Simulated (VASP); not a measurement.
# Zn16Se15 (a cell with a defect) in VASP: single point with HSE06

Aim: the single point of Zn16Se15 (a cell with a defect) with HSE06.

Everything below comes from runs of VASP 6.6.1. Logs are shortened: lines on timing, memory, paths and dates and some standing lists are left out, and cuts for length are marked.

## 1. The cell of the first run

The cell holds a defect, 31 atoms: a = 9.812 Å, b = 9.812 Å, c = 9.812 Å, α = 109.47°, β = 109.47°, γ = 109.47°.

## 2. Single point, HSE06

Input file POSCAR:

```
Zn16Se15
1.0
   -5.6648850000      5.6648850000     -5.6648850000
    5.6648850000      5.6648850000      5.6648850000
    5.6648850000     -5.6648850000     -5.6648850000
Zn Se
16 15
Direct
    0.0440734900      0.0121232700      0.0219464200
   -0.0020904500      0.2511317800      0.7679991000
   -0.0055035500      0.5141476700      0.4992500000
    0.0283404200      0.7436211000      0.2508086500
    0.2531063400      0.0072069900      0.7287938200
    0.2530935600      0.2923277600      0.5368842800
    0.2531061500      0.4843970100      0.2554166300
    0.2531068800      0.7335514600     -0.0222975200
    0.4778577000     -0.0316232300      0.4755658400
    0.4621513300      0.2211573000      0.2309557600
    0.5083014500      0.5063297600      0.0231958300
    0.5117199500      0.7727569600      0.7578605000
    0.7033002500      0.0086893000      0.2554662500
    0.7529243100      0.2544355300      0.0072780800
    0.8029189300      0.5585047800      0.8052768800
    0.7532927600      0.7546236800      0.5074687400
    0.2530686200      0.0862927500      0.3283019400
   -0.0005540900      0.2399786600      0.0143278200
   -0.0088424000      0.4890033700      0.7394640300
   -0.0013357200      0.7625329100      0.4889587600
    0.2531039500     -0.0242291100     -0.0383672800
    0.2531061800      0.2658122500      0.7695635700
    0.2531077600      0.5258926000      0.5146005700
    0.2531013300      0.7182913200      0.2228897600
    0.5075470200      0.0169742000      0.7433988300
    0.5067701600      0.4936431800      0.2679929600
    0.5150548200      0.7509526000      0.0014128900
    0.7494666100      0.0054798300      0.5077271400
    0.7389598000      0.2596163400      0.2557850500
    0.7567390800      0.5091123000      0.0113595600
    0.7672634800      0.7737755100      0.7699438400
```

Input file INCAR.step1:

```
SYSTEM = Zn16Se15
PREC = Accurate ; ENCUT = 400
EDIFF = 1E-5 ; ISMEAR = -1
SIGMA = 0.01 ; LREAL = Auto
LASPH = .TRUE. ; NELM = 120
ALGO = Normal ; ISIF = 2
LWAVE = .TRUE. ; NBANDS = 162
GGA = PE ; NELECT = 280.0
GGA_COMPAT = .FALSE.
```

Input file INCAR.step2:

```
SYSTEM = Zn16Se15
PREC = Accurate ; ENCUT = 400
EDIFF = 1E-6 ; ISMEAR = -1
SIGMA = 0.01 ; LREAL = Auto
LASPH = .TRUE. ; NELM = 120
ALGO = Normal ; ISIF = 2
LWAVE = .FALSE. ; LCHARG = .TRUE.
GGA = PE ; LHFCALC = .TRUE.
HFSCREEN = 0.2079 ; PRECFOCK = Fast
LELF = .TRUE. ; LVHAR = .TRUE.
NBANDS = 162 ; ISTART = 1
NELECT = 280.0 ; GGA_COMPAT = .FALSE.
```

Input file KPOINTS:

```
Automatic mesh
0
Gamma
  1 1 1
  0.25 0.25 0.25
```

Potentials or basis: VASP PAW PBE potentials, release 64 (Zn, Se).

Started as:

```console
$ cat potpaw_PBE.64/Zn/POTCAR potpaw_PBE.64/Se/POTCAR > POTCAR
$ cp INCAR.step1 INCAR
$ mpirun -np 1 vasp_std > vasp.out
$ cp INCAR.step2 INCAR
$ mpirun -np 1 vasp_std > vasp.out
```

OUTCAR:

```text
SYSTEM = Zn16Se15
   PREC = Accurate
   ENCUT = 400
   EDIFF = 1E-6
   ISMEAR = -1
   LREAL = Auto
   LASPH = .TRUE.
   NELM = 120
   ISIF = 2
   GGA = PE
   LHFCALC = .TRUE.
   HFSCREEN = 0.2079
   PRECFOCK = Fast
   ISTART = 1
   NELECT = 280.0

 ion  position               nearest neighbor table
   1  0.044  0.012  0.022-  21 2.42  18 2.44  31 2.53  17 2.68
   2  0.998  0.251  0.768-  18 2.45  22 2.45  19 2.46  28 2.47
   3  0.994  0.514  0.499-  23 2.45  19 2.46  20 2.46  29 2.47
   4  0.028  0.744  0.251-  24 2.39  20 2.40  30 2.46
   5  0.253  0.007  0.729-  21 2.41  25 2.42  20 2.42  22 2.43
   6  0.253  0.292  0.537-  17 2.35  23 2.37  22 2.38
   7  0.253  0.484  0.255-  18 2.42  26 2.42  24 2.42  23 2.44
   8  0.253  0.734  0.978-  21 2.43  27 2.44  19 2.44  24 2.46
   9  0.478  0.968  0.476-  24 2.39  25 2.40  28 2.46
  10  0.462  0.221  0.231-  21 2.42  26 2.44  29 2.53  17 2.69
  11  0.508  0.506  0.023-  26 2.45  22 2.45  27 2.46  30 2.47
  12  0.512  0.773  0.758-  23 2.45  27 2.46  25 2.46  31 2.47
  13  0.703  0.009  0.255-  29 2.37  27 2.37  28 2.38
  14  0.753  0.254  0.007-  18 2.45  25 2.45  29 2.47  30 2.47
  15  0.803  0.559  0.805-  31 2.37  19 2.37  30 2.38
  16  0.753  0.755  0.507-  26 2.45  20 2.45  31 2.47  28 2.47
  17  0.253  0.086  0.328-   6 2.35   1 2.68  10 2.69
  18  0.999  0.240  0.014-   7 2.42   1 2.44  14 2.45   2 2.45
  19  0.991  0.489  0.739-  15 2.37   8 2.44   3 2.46   2 2.46
  20  0.999  0.763  0.489-   4 2.40   5 2.42  16 2.45   3 2.46
  21  0.253  0.976  0.962-   5 2.41  10 2.42   1 2.42   8 2.43
  22  0.253  0.266  0.770-   6 2.38   5 2.43  11 2.45   2 2.45
  23  0.253  0.526  0.515-   6 2.37   7 2.44  12 2.45   3 2.45
  24  0.253  0.718  0.223-   9 2.39   4 2.39   7 2.42   8 2.46
  25  0.508  0.017  0.743-   9 2.40   5 2.42  14 2.45  12 2.46
  26  0.507  0.494  0.268-   7 2.42  10 2.44  16 2.45  11 2.45
  27  0.515  0.751  0.001-  13 2.37   8 2.44  12 2.46  11 2.46
  28  0.749  0.005  0.508-  13 2.38   9 2.46   2 2.47  16 2.47
  29  0.739  0.260  0.256-  13 2.37   3 2.47  14 2.47  10 2.53
  30  0.757  0.509  0.011-  15 2.38   4 2.46  11 2.47  14 2.47
  31  0.767  0.774  0.770-  15 2.37  12 2.47  16 2.47   1 2.53

  LATTYP: Found a body centered cubic cell.
 ALAT       =    11.3297700000

  Lattice vectors:

 A1 = (  -5.6648850000,   5.6648850000,  -5.6648850000)
 A2 = (   5.6648850000,   5.6648850000,   5.6648850000)
 A3 = (   5.6648850000,  -5.6648850000,  -5.6648850000)

Analysis of symmetry for initial positions (statically):
=====================================================================
 Subroutine PRICEL returns:
 Original cell was already a primitive cell.

[... 171 lines left out ...]
   EFERMI_NEDOS =   21; number of points for ismear=-14 and -15
   IALGO  =     38    algorithm
   IMIX   =      1    mixing-type and parameters
     AMIX     =   0.40;   BMIX     =  1.00
     AMIX_MAG =   1.60;   BMIX_MAG =  1.00
  volume/ion in A,a.u.               =      23.46       158.30
  Fermi-wavevector in a.u.,A,eV,Ry     =   1.191013  2.250688 19.300019  1.418511
  Thomas-Fermi vector in A             =   2.327084
   LORBIT       =      0    0 simple, 1 ext, 2 COOP (PROOUT), +10 PAW based schemes
   GGA     = PE    functional components
   LHFCALC =     T    Hartree Fock is set to
   PRECFOCK=fast      Normal, Fast or Accurate (Low or Medium for compatibility)
   ENCUT4O =  -1.0   cutoff for four orbital integrals eV
   NKREDX  =     1    reduce k-point grid by
   NKREDY  =     1    reduce k-point grid by
   NKREDZ  =     1    reduce k-point grid by
   AEXX    =    0.2500 exact exchange contribution
   HFSCREEN=    0.2079 screening length (either q_TF or 0.3 A-1)
   HFSCREENC=   0.2079 screening length for correlation (either q_TF or 0.3 A-1)
   ENCUTFOCK=  -1.0 apply spherical cutoff to Coloumb kernel
   IVDW    =     0    specifies the selected vdW correction
   LEPSILON=     F    determine dielectric tensor
   LRPA    =     F    only Hartree local field effects (RPA)
 non-spin polarized calculation
  energy-cutoff  :      400.00
  volume of cell :      727.17
 maximum number of plane-waves:     13172
 NGX is ok and might be reduce to    64
  NGX = 36; NGY = 36; NGZ = 36

 number of electron     279.9999967 magnetization

 Free energy of the ion-electron system (eV)
  ---------------------------------------------------
  ext. energy  EPLUGINS =         0.00000000
  ---------------------------------------------------
  free energy    TOTEN  =      -113.55732138 eV

  energy without entropy =     -113.55732138  energy(sigma->0) =     -113.55732138

 E-fermi :   0.7219     XC(G=0):  -7.5209

 val. band max:        0.4429813492   @ k =   0.2500   0.2500   0.2500
 cond. band min:       3.6813080543   @ k =   0.2500   0.2500   0.2500
 fundamental gap:      3.2383267051
 Fermi energy:         0.7219323503

 k-point     1 :       0.2500    0.2500    0.2500
  band No.  band energies     occupation
      1     -13.3244      2.00000
      2     -13.2671      2.00000
      3     -13.2337      2.00000
      4     -13.1326      2.00000
      5     -12.7573      2.00000
      6     -12.7426      2.00000
[... 144 lines left out ...]
    151       5.4122      0.00000
    152       5.4673      0.00000
 [bands above 152 left out]

------------------------ aborting loop because EDIFF is reached ----------------------------------------

  FORCE on cell =-STRESS in cart. coord.  units (eV):
  Direction    XX          YY          ZZ          XY          YZ          ZX
  --------------------------------------------------------------------------------------
  -------------------------------------------------------------------------------------
  Total       -0.1304505     -9.3480963     -9.3440413      0.5382103      0.3472800      0.5638611
  in kB       -0.2874240    -20.5968342    -20.5878999      1.1858487      0.7651685      1.2423656
  external PRESSURE =     -13.8240527 kB  Pullay stress =       0.0000000 kB

 VOLUME and BASIS-vectors are now :
 -----------------------------------------------------------------------------
  energy-cutoff  :      400.00
  volume of cell :      727.17
      direct lattice vectors                 reciprocal lattice vectors
    -5.664885000  5.664885000 -5.664885000     0.000000000  0.088263045 -0.088263045
     5.664885000  5.664885000  5.664885000     0.088263045  0.088263045  0.000000000
     5.664885000 -5.664885000 -5.664885000     0.088263045  0.000000000 -0.088263045

 POSITION                                       TOTAL-FORCE (eV/Angst)
 -----------------------------------------------------------------------------------
     -0.05667      0.19402     -0.30532        -0.031148      0.062603      0.034068
      0.12022      2.72505     -8.58104        -0.006336      0.003377     -0.002017
      0.10707      5.71810     -5.54931         0.007923     -0.007227     -0.003224
      5.47278      2.95227      2.63118        -0.029837     -0.056165     -0.058287
      2.73554     -2.65389     -5.52152         0.007645     -0.012914     -0.012194
      3.26364      0.04836     -2.81913        -0.003903      0.000576      0.001479
[... 23 lines left out ...]
     -1.33843      7.10655     -1.46713        -0.005624      0.050666      0.009153
      4.39853      4.36817     -4.32475        -0.015309     -0.029753     -0.042670
 -----------------------------------------------------------------------------------
    total drift:                                0.041712      0.016015     -0.007391

  FREE ENERGIE OF THE ION-ELECTRON SYSTEM (eV)
  ---------------------------------------------------
  free  energy   TOTEN  =      -113.5573213772 eV

  energy  without entropy=     -113.5573213772  energy(sigma->0) =     -113.55732138
```

Run time: 1.5 h. Hardware: 1 thread of Intel Xeon 8259CL, shared host; peak memory 0.83 GiB.

What came out:

- Free energy: -113.5573 eV
- Largest force: 0.107 eV/Å

Forces in eV/Å, atoms in the order of the input:
```
Zn  -0.031  0.063  0.034
Zn  -0.006  0.003 -0.002
Zn   0.008 -0.007 -0.003
Zn  -0.030 -0.056 -0.058
Zn   0.008 -0.013 -0.012
Zn  -0.004  0.001  0.001
Zn  -0.008  0.013  0.014
Zn   0.003  0.004  0.007
Zn  -0.028 -0.061 -0.056
Zn  -0.033  0.033  0.062
Zn  -0.002 -0.002  0.004
Zn   0.006 -0.004 -0.007
Zn   0.010 -0.040  0.036
Zn  -0.020 -0.001  0.008
Zn   0.009  0.037 -0.038
Zn  -0.020  0.007  0.001
Se   0.091  0.042  0.036
Se  -0.004  0.026 -0.010
Se   0.058  0.003  0.006
Se  -0.029  0.006 -0.013
Se   0.051 -0.009 -0.012
Se  -0.024  0.010  0.008
Se  -0.039 -0.019 -0.020
Se   0.057 -0.006 -0.005
Se  -0.032 -0.010  0.015
Se  -0.005 -0.010  0.021
Se   0.055  0.009 -0.003
Se  -0.002  0.000  0.050
Se  -0.017 -0.039 -0.031
Se  -0.006  0.051  0.009
Se  -0.015 -0.030 -0.043
```

Caveat: the k points lie up to 0.78 Å⁻¹ apart; the cell carries a net charge on a neutralising background, which shifts energy and pressure; the cell is charged against a uniform background, so pressure and absolute levels hang on convention; the PAW data sets were made with another functional, which shifts forces and pressure a little.
